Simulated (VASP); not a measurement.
Write the native input for VASP 6.6.1 that does the following.

```yaml
Task: single point
Functional: LDA
Potentials_or_basis: VASP PAW LDA potentials, release 64 (Pd, Cu)
Cutoff: 520 eV
k_mesh: 14 × 14 × 1
Occupations: gaussian, width 0.1 eV
Spin: no spin polarisation
Dipole_correction: yes
Further_INCAR_settings: ALGO = Normal; EDIFF = 1e-06; NBANDS = 40; NELMDL = -8
```

The structure of CuPd5 lies in POSCAR:

```
CuPd5
1.0
    2.7135222700      0.0000000000      0.0000000000
    0.0000000000      2.7135222700      0.0000000000
    0.0000000000      0.0000000000     23.4550000000
Pd Cu
5 1
Direct
    0.0000000000      0.0000000000      0.2984438300
    0.5000000000      0.5000000000      0.3802494100
    0.0000000000      0.0000000000      0.4615990567
    0.5000000000      0.5000000000      0.5434128798
    0.0000000000      0.0000000000      0.6262957356
    0.5000000000      0.5000000000      0.6963411143
```

One way to write it, as run:

INCAR

```
SYSTEM = CuPd5
PREC     = Accurate       ! precision mode
ENCUT    = 520            ! plane-wave cutoff, eV
EDIFF    = 1E-6           ! SCF threshold, eV
ISMEAR   = 0              ! smearing method
SIGMA    = 0.1            ! smearing width, eV
LREAL    = .False.        ! projectors in reciprocal space
LASPH    = .True.         ! aspherical terms in the spheres
NELM     = 120            ! most SCF steps
ALGO     = Normal         ! electronic algorithm
ISIF     = 2              ! what is computed and relaxed
LWAVE    = .False.        ! write WAVECAR
LCHARG   = .False.        ! write CHGCAR
LDIPOL   = .True.       
IDIPOL   = 3            
DIPOL    = 0.5 0.5 0.501
NBANDS   = 40             ! bands
GGA_COMPAT= .False.      
NELMDL   = -8
```

KPOINTS

```
regular mesh
0
Gamma
  14 14 1
  0 0 0
```

Potentials or basis: VASP PAW LDA potentials, release 64 (Pd, Cu).

Launch:

```bash
$ cat potpaw_LDA.64/Pd/POTCAR potpaw_LDA.64/Cu/POTCAR > POTCAR
$ mpirun -np 1 vasp_std > vasp.out
```

Results of the run:

The largest force is 0.210 eV/Å and the band gap on the k mesh is zero (an odd number of electrons rules out a gap without spin polarisation).

Run time: 13 min on 1 thread of Intel Xeon 8481C, with other jobs on the host, peak memory 0.34 GiB.
